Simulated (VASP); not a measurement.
Input of a VASP 6.6.1 run:

The input POSCAR:

```
TiTe2
1.0
    3.8098569985      0.0000000000      0.0000000000
   -1.9049284993      3.2994329455      0.0000000000
    0.0000000000      0.0000000000      6.6115218187
Ti Te
1 2
Direct
    0.0000000000      0.0000000000      0.0000000000
    0.3333333333      0.6666666667      0.2547864654
    0.6666666667      0.3333333333      0.7452135346
```

The input INCAR.step1:

```
SYSTEM = TiTe2
PREC     = Accurate       ! precision mode
ENCUT    = 520            ! plane-wave cutoff, eV
ISMEAR   = 0              ! smearing method
SIGMA    = 0.05           ! smearing width, eV
LREAL    = .False.        ! projectors in reciprocal space
LASPH    = .True.         ! aspherical terms in the spheres
NELM     = 100            ! most SCF steps
NBANDS   = 19             ! bands
GGA      = PE             ! functional
ALGO     = Normal         ! electronic algorithm
EDIFF    = 1E-4           ! SCF threshold, eV
LWAVE    = .True.         ! write WAVECAR
LCHARG   = .False.        ! write CHGCAR
```

Contents of INCAR.step2:

```
SYSTEM = TiTe2
PREC     = Accurate       ! precision mode
ENCUT    = 520            ! plane-wave cutoff, eV
EDIFF    = 1E-6           ! SCF threshold, eV
ISMEAR   = 0              ! smearing method
SIGMA    = 0.05           ! smearing width, eV
LREAL    = .False.        ! projectors in reciprocal space
LASPH    = .True.         ! aspherical terms in the spheres
NELM     = 100            ! most SCF steps
ALGO     = Normal         ! electronic algorithm
ISIF     = 2              ! what is computed and relaxed
LWAVE    = .False.        ! write WAVECAR
LCHARG   = .False.        ! write CHGCAR
METAGGA  = R2SCAN         ! meta-GGA
LMIXTAU  = .True.       
LUSE_VDW = .True.       
IVDW_NL  = 2            
BPARAM   = 11.95        
CPARAM   = 0.0093       
NBANDS   = 19             ! bands
ISTART   = 1
```

File KPOINTS:

```
Automatic mesh
0
Gamma
  8 8 4
  0 0 0
```

Potentials or basis: VASP PAW PBE potentials, release 64 (Ti_sv, Te).

The run is started by

```sh
$ cat potpaw_PBE.64/Ti_sv/POTCAR potpaw_PBE.64/Te/POTCAR > POTCAR
$ cp INCAR.step1 INCAR
$ mpirun -np 1 vasp_std > vasp.out
$ cp INCAR.step2 INCAR
$ mpirun -np 1 vasp_std > vasp.out
```

Problem. What does it give for the band gap on the k mesh?

Solution. Zero (bands 12 and 13 overlap by 0.54 eV).

Problem. Estimate the largest force.

Solution. 0.026 eV/Å.

Problem. Predict the pressure.

Solution. -0.3 GPa.

Forces in eV/Å, atoms in the order of the input:
```
Ti   0.000  0.000  0.000
Te   0.000  0.000  0.026
Te   0.000  0.000 -0.026
```

Caveat: the PAW data sets were made with another functional, which shifts forces and pressure a little; spin-orbit coupling is left out, which moves the levels of the heavy elements.

Timing: the VASP run behind this (3 atoms in its input) took 3.4 min of wall time on one MPI rank of Intel Xeon Platinum 8488C (Sapphire Rapids). The host was shared, so the time is rough.
